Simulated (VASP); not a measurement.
# SnTe (Fm-3m) in VASP: further runs

Runs on SnTe. Level: PBEsol. Tasks: single point.

Everything below comes from runs of VASP 6.6.1. Logs are shortened: lines on timing, memory, paths and dates and some standing lists are left out, and cuts for length are marked.

### Step 1. The cell of the first run

It takes space group Fm-3m (No. 225, cubic). Conventional cell: a = 6.140 Å, b = 6.140 Å, c = 6.140 Å, α = 90.00°, β = 90.00°, γ = 90.00°. Within 4.0 Å of Sn (site symmetry m-3m) lie 6 Te at 3.07 Å. Within 4.0 Å of Te (site symmetry m-3m) lie 6 Sn at 3.07 Å.

### Step 2. Single point, PBEsol, non-collinear spin, zero start, spin-orbit coupling

Input file INCAR:

```
SYSTEM = SnTe
  PREC = Accurate
  ENCUT = 500
  EDIFF = 1E-6
  ISMEAR = -1
  SIGMA = 0.01
  LREAL = .False.
  LASPH = .True.
  NELM = 200
  ALGO = Normal
  ISIF = 2
  LWAVE = .False.
  LCHARG = .False.
  LNONCOLLINEAR = .True.
  MAGMOM = 0 0 0 0 0 0
  LORBIT = 11
  LSORBIT = .True.
  GGA_COMPAT = .False.
  LORBMOM = .True.
  GGA = PS
  NBANDS = 32
```

Input file KPOINTS:

```
Automatic mesh
0
Gamma
  10 10 10
  0 0 0
```

Input file POSCAR:

```
SnTe
1.0
    3.0699079444      3.0699079444      0.0000000000
   -3.0699079444      3.0699079444      0.0000000000
    0.0000000000      3.0699079444      3.0699079444
Sn Te
1 1
Direct
    0.0000000000      0.0000000000      0.0000000000
    0.5000000000      0.5000000000      0.0000000000
```

Potentials or basis: VASP PAW PBE potentials, release 64 (Sn_d, Te).

The run is started by

```
$ cat potpaw_PBE.64/Sn_d/POTCAR potpaw_PBE.64/Te/POTCAR > POTCAR
$ mpirun -np 1 vasp_ncl > vasp.out
```

OUTCAR:

```text
SYSTEM = SnTe
   PREC = Accurate
   ENCUT = 500
   EDIFF = 1E-6
   ISMEAR = -1
   LREAL = .False.
   LASPH = .True.
   NELM = 200
   ISIF = 2
   LNONCOLLINEAR = .True.
   LORBIT = 11
   LSORBIT = .True.
   GGA = PS

 ion  position               nearest neighbor table
   1  0.000  0.000  0.000-   2 3.07   2 3.07   2 3.07   2 3.07   2 3.07   2 3.07
   2  0.500  0.500  0.000-   1 3.07   1 3.07   1 3.07   1 3.07   1 3.07   1 3.07

  LATTYP: Found a face centered cubic cell.
 ALAT       =     6.1398158888

  Lattice vectors:

 A1 = (   0.0000000000,   3.0699079444,   3.0699079444)
 A2 = (   3.0699079444,   0.0000000000,   3.0699079444)
 A3 = (   3.0699079444,   3.0699079444,   0.0000000000)

Analysis of symmetry for initial positions (statically):
=====================================================================
 Subroutine PRICEL returns:
 Original cell was already a primitive cell.

 Routine SETGRP: Setting up the symmetry group for a
 face centered cubic supercell.

 Subroutine GETGRP returns: Found 48 space group operations
 (whereof 48 operations were pure point group operations)
 out of a pool of 48 trial point group operations.

The static configuration has the point symmetry O_h .

Analysis of symmetry for dynamics (positions and initial velocities):
=====================================================================
 Subroutine PRICEL returns:
 Original cell was already a primitive cell.

 Routine SETGRP: Setting up the symmetry group for a
 face centered cubic supercell.

 Subroutine GETGRP returns: Found 48 space group operations
 (whereof 48 operations were pure point group operations)
 out of a pool of 48 trial point group operations.

The dynamic configuration has the point symmetry O_h .

Analysis of structural, dynamic, and magnetic symmetry:
=====================================================================
 Subroutine PRICEL returns:
 Original cell was already a primitive cell.

 Routine SETGRP: Setting up the symmetry group for a
 face centered cubic supercell.

 Subroutine GETGRP returns: Found 48 space group operations
 (whereof 48 operations were pure point group operations)
 out of a pool of 48 trial point group operations.

The overall configuration has the point symmetry O_h .

 Subroutine INISYM returns: Found 48 space group operations
 (whereof 48 operations are pure point group operations),
 and found     1 'primitive' translations

----------------------------------------------------------------------------------------

                                     Primitive cell

  volume of cell :      57.8637

  direct lattice vectors                    reciprocal lattice vectors
     3.069907944  3.069907944  0.000000000     0.162871333  0.162871333 -0.162871333
    -3.069907944  3.069907944  0.000000000    -0.162871333  0.162871333 -0.162871333
     0.000000000  3.069907944  3.069907944     0.000000000  0.000000000  0.325742667

  length of vectors
     4.341505450  4.341505450  4.341505450     0.282101424  0.282101424  0.325742667

  position of ions in fractional coordinates (direct lattice)
     0.000000000  0.000000000  0.000000000
     0.500000000  0.500000000  0.000000000

  ion indices of the primitive-cell ions
   primitive index   ion index
                 1           1
                 2           2

----------------------------------------------------------------------------------------

 KPOINTS: Automatic mesh

Automatic generation of k-mesh.
 Grid dimensions read from file:
 generate k-points for:   10   10   10

 Generating k-lattice:

  Cartesian coordinates                     Fractional coordinates (reciprocal lattice)
     0.016287133  0.016287133 -0.016287133     0.100000000  0.000000000  0.000000000
    -0.016287133  0.016287133 -0.016287133     0.000000000  0.100000000  0.000000000
     0.000000000  0.000000000  0.032574267     0.000000000  0.000000000  0.100000000

  Length of vectors
     0.028210142  0.028210142  0.032574267

  Shift w.r.t. Gamma in fractional coordinates (k-lattice)
     0.000000000  0.000000000  0.000000000

 Subroutine IBZKPT returns following result:
 ===========================================

 Found     47 irreducible k-points:

 Following reciprocal coordinates:
            Coordinates               Weight
  0.000000  0.000000  0.000000      1.000000
  0.100000  0.000000  0.000000      8.000000
  0.200000  0.000000  0.000000      8.000000
  0.300000  0.000000  0.000000      8.000000
  0.400000  0.000000  0.000000      8.000000
  0.500000  0.000000  0.000000      4.000000
[... 16 lines left out ...]
  0.300000  0.300000  0.000000     12.000000
  0.400000  0.300000  0.000000     24.000000
 [... further k-points ...]
   k-points           NKPTS =     47   k-points in BZ     NKDIM =     47   number of bands    NBANDS=     32
   number of dos      NEDOS =    301   number of ions     NIONS =      2
[... 28 lines left out ...]
   NUPDOWN=      -1.0000    fix difference up-down
   EMIN   =  10.00;   EMAX   =-10.00  energy-range for DOS
   EFERMI =   0.00;   METHOD = LEGACY
   ISMEAR =    -1;   SIGMA  =   0.01  broadening in eV -4-tet -1-fermi 0-gaus
   EFERMI_NEDOS =   21; number of points for ismear=-14 and -15
   IALGO  =     38    algorithm
   IMIX   =      4    mixing-type and parameters
     AMIX     =   0.40;   BMIX     =  1.00
     AMIX_MAG =   1.60;   BMIX_MAG =  1.00
  volume/ion in A,a.u.               =      28.93       195.24
  Fermi-wavevector in a.u.,A,eV,Ry     =   1.148902  2.171109 17.959347  1.319975
  Thomas-Fermi vector in A             =   2.285574
   LORBIT       =     11    0 simple, 1 ext, 2 COOP (PROOUT), +10 PAW based schemes
   GGA     = PS    functional components
   LHFCALC =     F    Hartree Fock is set to
   AEXX    =    0.0000 exact exchange contribution
   IVDW    =     0    specifies the selected vdW correction
   LEPSILON=     F    determine dielectric tensor
   LRPA    =     F    only Hartree local field effects (RPA)
  energy-cutoff  :      500.00
  volume of cell :       57.86
 maximum number of plane-waves:      2958
   NGX = 15   NGY = 15   NGZ = 15

 number of electron      20.0000000 magnetization       0.0000000      0.0000000      0.0000000

 number of electron      19.9999991 magnetization       0.0000000     -0.0000000      0.0000000

 number of electron      19.9999991 magnetization      -0.0000000      0.0000000     -0.0000000

 Free energy of the ion-electron system (eV)
  ---------------------------------------------------
  ext. energy  EPLUGINS =         0.00000000
  ---------------------------------------------------
  free energy    TOTEN  =        -8.43619466 eV

  energy without entropy =       -8.43619466  energy(sigma->0) =       -8.43619466

 E-fermi :   7.8155     XC(G=0): -10.0027

 val. band max:        7.6283013502   @ k =   0.3000   0.1000   0.0000
 cond. band min:       7.9837414712   @ k =   0.5000   0.0000   0.0000
 fundamental gap:      0.3554401210
 Fermi energy:         7.8155396236

 k-point     1 :       0.0000    0.0000    0.0000
  band No.  band energies     occupation
      1     -14.6106      1.00000
      2     -14.6106      1.00000
      3     -14.6106      1.00000
      4     -14.6106      1.00000
      5     -13.5810      1.00000
      6     -13.5810      1.00000
[... 829 lines left out ...]
     31      15.8581      0.00000
     32      15.8581      0.00000

 [... further k-points ...]

------------------------ aborting loop because EDIFF is reached ----------------------------------------

  FORCE on cell =-STRESS in cart. coord.  units (eV):
  Direction    XX          YY          ZZ          XY          YZ          ZX
  --------------------------------------------------------------------------------------
  -------------------------------------------------------------------------------------
  Total        1.4479786      1.4479786      1.4479786      0.0000000      0.0000000     -0.0000000
  in kB       40.0928250     40.0928250     40.0928250      0.0000000      0.0000000     -0.0000000
  external PRESSURE =      40.0928250 kB  Pullay stress =       0.0000000 kB

 VOLUME and BASIS-vectors are now :
 -----------------------------------------------------------------------------
  energy-cutoff  :      500.00
  volume of cell :       57.86
      direct lattice vectors                 reciprocal lattice vectors
     3.069907944  3.069907944  0.000000000     0.162871333  0.162871333 -0.162871333
    -3.069907944  3.069907944  0.000000000    -0.162871333  0.162871333 -0.162871333
     0.000000000  3.069907944  3.069907944     0.000000000  0.000000000  0.325742667

 POSITION                                       TOTAL-FORCE (eV/Angst)
 -----------------------------------------------------------------------------------
      0.00000      0.00000      0.00000         0.000000     -0.000000      0.000000
      0.00000      3.06991      0.00000         0.000000      0.000000      0.000000
 -----------------------------------------------------------------------------------
    total drift:                                0.000000     -0.000000     -0.000000

  FREE ENERGIE OF THE ION-ELECTRON SYSTEM (eV)
  ---------------------------------------------------
  free  energy   TOTEN  =        -8.4361946623 eV

  energy  without entropy=       -8.4361946621  energy(sigma->0) =       -8.43619466

 orbital moment (x)

 # of ion     p       d       tot
 ----------------------------------------
  1        -0.000   0.000   0.000
  2         0.000   0.000   0.000
 ----------------------------------------
           -0.000   0.000   0.000

 orbital moment (y)

 # of ion     p       d       tot
 ----------------------------------------
  1         0.000  -0.000  -0.000
  2        -0.000   0.000   0.000
 ----------------------------------------
           -0.000  -0.000  -0.000

 orbital moment (z)

 # of ion     p       d       tot
 ----------------------------------------
  1         0.000   0.000   0.000
  2         0.000   0.000   0.000
 ----------------------------------------
            0.000   0.000   0.000

 Spin-Orbit-Coupling matrix elements

 Ion:    1  E_soc:     -0.1004265
 l=   1
     0.0000000    -0.0105019    -0.0105019
    -0.0105019     0.0000000    -0.0105019
    -0.0105019    -0.0105019     0.0000000
 l=   2
     0.0000000    -0.0012355     0.0000000    -0.0012355    -0.0050004
    -0.0012355     0.0000000    -0.0037503    -0.0012355    -0.0012501
     0.0000000    -0.0037503     0.0000000    -0.0037503     0.0000000
    -0.0012355    -0.0012355    -0.0037503     0.0000000    -0.0012501
    -0.0050004    -0.0012501     0.0000000    -0.0012501     0.0000000
 l=   3
     0.0000000     0.0000000     0.0000000     0.0000000     0.0000000     0.0000000     0.0000000
     0.0000000     0.0000000     0.0000000     0.0000000     0.0000000     0.0000000     0.0000000
     0.0000000     0.0000000     0.0000000     0.0000000     0.0000000     0.0000000     0.0000000
     0.0000000     0.0000000     0.0000000     0.0000000     0.0000000     0.0000000     0.0000000
     0.0000000     0.0000000     0.0000000     0.0000000     0.0000000     0.0000000     0.0000000
     0.0000000     0.0000000     0.0000000     0.0000000     0.0000000     0.0000000     0.0000000
     0.0000000     0.0000000     0.0000000     0.0000000     0.0000000     0.0000000     0.0000000

 Ion:    2  E_soc:     -0.2011288
 l=   1
     0.0000000    -0.0335148    -0.0335148
    -0.0335148     0.0000000    -0.0335148
    -0.0335148    -0.0335148     0.0000000
 l=   2
     0.0000000    -0.0000165     0.0000000    -0.0000165     0.0000098
    -0.0000165     0.0000000     0.0000073    -0.0000165     0.0000024
     0.0000000     0.0000073     0.0000000     0.0000073     0.0000000
    -0.0000165    -0.0000165     0.0000073     0.0000000     0.0000024
     0.0000098     0.0000024     0.0000000     0.0000024     0.0000000
 l=   3
     0.0000000     0.0000000     0.0000000     0.0000000     0.0000000     0.0000000     0.0000000
     0.0000000     0.0000000     0.0000000     0.0000000     0.0000000     0.0000000     0.0000000
     0.0000000     0.0000000     0.0000000     0.0000000     0.0000000     0.0000000     0.0000000
     0.0000000     0.0000000     0.0000000     0.0000000     0.0000000     0.0000000     0.0000000
     0.0000000     0.0000000     0.0000000     0.0000000     0.0000000     0.0000000     0.0000000
     0.0000000     0.0000000     0.0000000     0.0000000     0.0000000     0.0000000     0.0000000
     0.0000000     0.0000000     0.0000000     0.0000000     0.0000000     0.0000000     0.0000000

 total charge

# of ion       s       p       d       tot
------------------------------------------
    1        1.350   0.814  10.000  12.164
    2        1.387   1.973   0.040   3.400
--------------------------------------------------
tot          2.737   2.787  10.041  15.564

 magnetization (x)

# of ion       s       p       d       tot
------------------------------------------
    1        0.000  -0.000  -0.000   0.000
    2        0.000   0.000   0.000   0.000
--------------------------------------------------
tot          0.000  -0.000  -0.000   0.000

 magnetization (y)

# of ion       s       p       d       tot
------------------------------------------
    1       -0.000  -0.000   0.000  -0.000
    2        0.000  -0.000  -0.000  -0.000
--------------------------------------------------
tot         -0.000  -0.000   0.000  -0.000

 magnetization (z)

# of ion       s       p       d       tot
------------------------------------------
    1        0.000   0.000  -0.000   0.000
    2        0.000  -0.000  -0.000  -0.000
--------------------------------------------------
tot          0.000  -0.000  -0.000   0.000
```

Run time: 3.5 min. Hardware: 1 thread of AMD EPYC 9755, shared host; peak memory 0.33 GiB.

What came out:

```yaml
Free_energy: -8.4362 eV
Pressure: 4.0 GPa
Net_moment: 0.00 μB per cell
Valence_electrons_inside_the_program's_atomic_spheres: Sn 12.16; Te 3.40
```

Moments on the atoms (μB; x, y, z):
```
Sn  0.00 0.00 0.00
Te  0.00 0.00 0.00
```

Caveat: the cell stands under pressure; the PAW data sets were made with another functional, which shifts forces and pressure a little.

### Step 3. Single point, PBEsol, non-collinear spin, zero start, spin-orbit coupling

This run uses another cell than the first one, of 29.90 Å³/atom.

Input file INCAR:

```
PREC     = Accurate       # precision mode
ENCUT    = 500            # plane-wave cutoff, eV
EDIFF    = 1E-6           # SCF threshold, eV
ISMEAR   = -1             # smearing method
SIGMA    = 0.01           # smearing width, eV
LREAL    = F              # projectors in reciprocal space
LASPH    = T              # aspherical terms in the spheres
NELM     = 200            # most SCF steps
ALGO     = Normal         # electronic algorithm
ISIF     = 2              # what is computed and relaxed
LWAVE    = F              # write WAVECAR
LCHARG   = T              # write CHGCAR
MAGMOM   = 0 0 0 0 0 0    # initial moments
LORBIT   = 11             # projections on sites
LSORBIT  = T              # spin-orbit coupling
GGA_COMPAT= F            
LORBMOM  = T            
GGA      = PS             # functional
LVHAR    = T            
NBANDS   = 32             # bands
```

Input file KPOINTS:

```
Automatic mesh
0
Gamma
  10 10 10
```

Input file POSCAR:

```
SnTe
1.0
    3.1037126016      3.1037126016      0.0000000000
   -3.1037126016      3.1037126016      0.0000000000
    0.0000000000      3.1037126016      3.1037126016
Sn Te
1 1
Direct
    0.0000000000      0.0000000000      0.0000000000
    0.5000000000      0.5000000000      0.0000000000
```

Potentials or basis: VASP PAW PBE potentials, release 64 (Sn_d, Te).

The run is started by

```
$ cat potpaw_PBE.64/Sn_d/POTCAR potpaw_PBE.64/Te/POTCAR > POTCAR
$ mpirun -np 1 vasp_ncl > vasp.out
```

Wall time 3.5 min (1 thread of AMD EPYC 9755, shared host); peak memory 0.33 GiB.

The run converged. Its results:

- Free energy: -8.4727 eV
- Pressure: 2.1 GPa
- Net moment: 0.00 μB per cell
- Valence electrons inside the program's atomic spheres: Sn 12.13; Te 3.39

Moments on the atoms (μB; x, y, z):
```
Sn  0.00 0.00 0.00
Te  0.00 0.00 0.00
```

Caveat: the PAW data sets were made with another functional, which shifts forces and pressure a little.

### Step 4. Single point, PBEsol, non-collinear spin, zero start, spin-orbit coupling

This run uses another cell than the first one, of 31.08 Å³/atom.

Input file INCAR:

```
PREC = Accurate ; ENCUT = 500
EDIFF = 1E-6 ; ISMEAR = -1
SIGMA = 0.01 ; LREAL = F
LASPH = T ; NELM = 200
ALGO = Normal ; ISIF = 2
LWAVE = F ; LCHARG = T
MAGMOM = 0 0 0 0 0 0 ; LORBIT = 11
LSORBIT = T ; GGA_COMPAT = F
LORBMOM = T ; GGA = PS
LVHAR = T ; NBANDS = 32
```

Input file KPOINTS:

```
regular mesh
0
Gamma
  10 10 10
```

Input file POSCAR:

```
SnTe
1.0
    3.1442354006      3.1442354006      0.0000000000
   -3.1442354006      3.1442354006      0.0000000000
    0.0000000000      3.1442354006      3.1442354006
Sn Te
1 1
Direct
    0.0000000000      0.0000000000      0.0000000000
    0.5000000000      0.5000000000      0.0000000000
```

The run is started by

```
$ cat potpaw_PBE.64/Sn_d/POTCAR potpaw_PBE.64/Te/POTCAR > POTCAR
$ mpirun -np 1 vasp_ncl > vasp.out
```

Run time: 3.3 min. Hardware: 1 thread of AMD EPYC 9755, shared host; peak memory 0.34 GiB.

Results (log left out):

- Free energy: -8.4880 eV
- Pressure: 0.0 GPa
- Net moment: 0.00 μB per cell
- Valence electrons inside the program's atomic spheres: Sn 12.10; Te 3.37

Moments on the atoms (μB; x, y, z):
```
Sn  0.00 0.00 0.00
Te  0.00 0.00 0.00
```

Caveat: the PAW data sets were made with another functional, which shifts forces and pressure a little.

### Step 5. Overview

| cell | pressure (GPa) | moment (μB) |
| --- | --- | --- |
| a = 4.342 Å, angles 60.0, 60.0, 90.0°, 2 atoms | 4.0 | 0.00 |
| a = 4.389 Å, angles 60.0, 60.0, 90.0°, 2 atoms | 2.1 | 0.00 |
| a = 4.447 Å, angles 60.0, 60.0, 90.0°, 2 atoms | 0.0 | 0.00 |

Alike in all rows: task single point; level PBEsol; potentials or basis VASP PAW PBE potentials, release 64 (Sn_d, Te); spin non-collinear, zero start, SOC; k mesh 10 × 10 × 10; cutoff (eV) 500; smearing fermi-dirac 0.01 eV.

Caveats: the PAW data sets were made with another functional, which shifts forces and pressure a little; the cell stands under pressure (at least some runs).

Total energies depend on the potentials used, so only differences within one code and one set of settings carry meaning.
